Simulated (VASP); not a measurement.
Write the native input for VASP 6.6.1 that does the following.

| Item | Value |
| --- | --- |
| Task | single point |
| Functional | PBE |
| Potentials or basis | VASP PAW PBE potentials, release 64 (Al, Ni) |
| Cutoff | 600 eV |
| k mesh | 6 × 6 × 6 |
| Occupations | fermi-dirac, width 0.1 eV |
| Spin | collinear spin, ferromagnetic start |
| Starting moments | [0.0, 1.0, 1.0, 1.0] μB |
| Dipole correction | no |
| Further INCAR settings | ALGO = Normal; EDIFF = 1e-06; NBANDS = 28 |

The structure of AlNi3 lies in POSCAR:

```
AlNi3
1.0
    3.5230547300      0.0000000000      0.0000000000
    0.0000000000      3.5230547300      0.0000000000
    0.0000000000      0.0000000000      3.5230547300
Al Ni
1 3
Direct
    0.0000000000      0.0000000000      0.0000000000
    0.0000000000      0.5000000000      0.5000000000
    0.5000000000      0.0000000000      0.5000000000
    0.5000000000      0.5000000000      0.0000000000
```

The input as run:

INCAR

```
SYSTEM = AlNi3
PREC = Accurate
ENCUT = 600
EDIFF = 1E-6
ISMEAR = -1
SIGMA = 0.1
LREAL = .False.
LASPH = .True.
NELM = 200
ALGO = Normal
ISIF = 2
LWAVE = .False.
LCHARG = .False.
ISPIN = 2
MAGMOM = 0 1 1 1
LORBIT = 11
LMAXMIX = 4
GGA = PE
NBANDS = 28
GGA_COMPAT = .False.
```

KPOINTS

```
regular mesh
0
Gamma
  6 6 6
  0 0 0
```

Potentials or basis: VASP PAW PBE potentials, release 64 (Al, Ni).

Command:

```console
$ cat potpaw_PBE.64/Al/POTCAR potpaw_PBE.64/Ni/POTCAR > POTCAR
$ mpirun -np 1 vasp_std > vasp.out
```

Results of the run:

The pressure is 7.4 GPa. The net moment is 0.23 μB per cell. The site moments are Al -0.00; Ni +0.08 μB and the valence electrons inside the program's atomic spheres are Al 0.82; Ni 9.45.

Caveat: the cell stands under pressure.

Run time: 100 s on 1 thread of AMD EPYC 7R13, on a shared host, peak memory 0.16 GiB.
